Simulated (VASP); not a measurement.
Wanted: the native input for a VASP 6.6.1 run.

```
Task                   : single point
Functional             : PBE
Dispersion             : D3(BJ)
Potentials or basis    : VASP PAW PBE potentials, release 64 (V_sv)
Cutoff                 : 520 eV
k mesh                 : 2 × 2 × 2
Occupations            : fermi-dirac, width 0.24 eV
Spin                   : no spin polarisation
Dipole correction      : no
Further INCAR settings : LREAL = Auto; ALGO = Normal; EDIFF = 1e-06; NBANDS = 118
```

The structure of V lies in POSCAR:

```
V
1.0
    6.0400000000      0.0000000000      0.0000000000
    0.0000000000      6.0400000000      0.0000000000
    0.0000000000      0.0000000000      6.0400000000
V
16
Direct
   -0.0613576159      0.0134271523     -0.0063245033
    0.4090894040      0.0102980132     -0.0492218543
   -0.0224834437      0.4741059603     -0.0024668874
   -0.0421854305      0.0471688742      0.4612913907
    0.2077152318      0.2290231788      0.2254470199
    0.4519205298      0.5334933775     -0.0262417219
    0.4987251656      0.0003642384      0.4253311258
    0.7173178808      0.2494867550      0.2013576159
   -0.0117880795      0.4532781457      0.5009933775
    0.2271854305      0.7855298013      0.2349006623
    0.2367052980      0.2793543046      0.7116225166
    0.5284768212      0.5331456954      0.4320529801
    0.7032450331      0.7772682119      0.2083112583
    0.6573013245      0.2715397351      0.6791887417
    0.2219370861      0.7712086093      0.6727483444
    0.7402649007      0.7443211921      0.7485761589
```

The input as run:

INCAR

```
PREC     = Accurate       # precision mode
ENCUT    = 520            # plane-wave cutoff, eV
EDIFF    = 1E-6           # SCF threshold, eV
ISMEAR   = -1             # smearing method
SIGMA    = 0.24           # smearing width, eV
LREAL    = Auto         
LASPH    = True           # aspherical terms in the spheres
NELM     = 100            # most SCF steps
ALGO     = Normal         # electronic algorithm
ISIF     = 2              # what is computed and relaxed
LWAVE    = False          # write WAVECAR
LCHARG   = False          # write CHGCAR
GGA      = PE             # functional
IVDW     = 12             # dispersion correction
NBANDS   = 118            # bands
```

KPOINTS

```
regular mesh
0
Gamma
  2 2 2
```

Potentials or basis: VASP PAW PBE potentials, release 64 (V_sv).

Run with:

```bash
$ cat potpaw_PBE.64/V_sv/POTCAR > POTCAR
$ mpirun -np 1 vasp_std > vasp.out
```

It gave:

```yaml
Pressure: -3.0 GPa
Largest_force: 2.897 eV/Å
Band_gap_on_the_k_mesh: zero (bands 104 and 105 overlap by 0.66 eV)
Dispersion_energy_per_atom: -0.664 eV
```

Caveat: the k points lie up to 0.52 Å⁻¹ apart, too coarse for converged energies and pressures of a metal; forces of over 1 eV/Å act on the atoms, so gaps and moduli don't describe the material at rest.

Run time: 9.1 min on 1 thread of Intel(R) Xeon(R) 6975P-C (Granite Rapids) (shared host), peak memory 0.4 GiB.
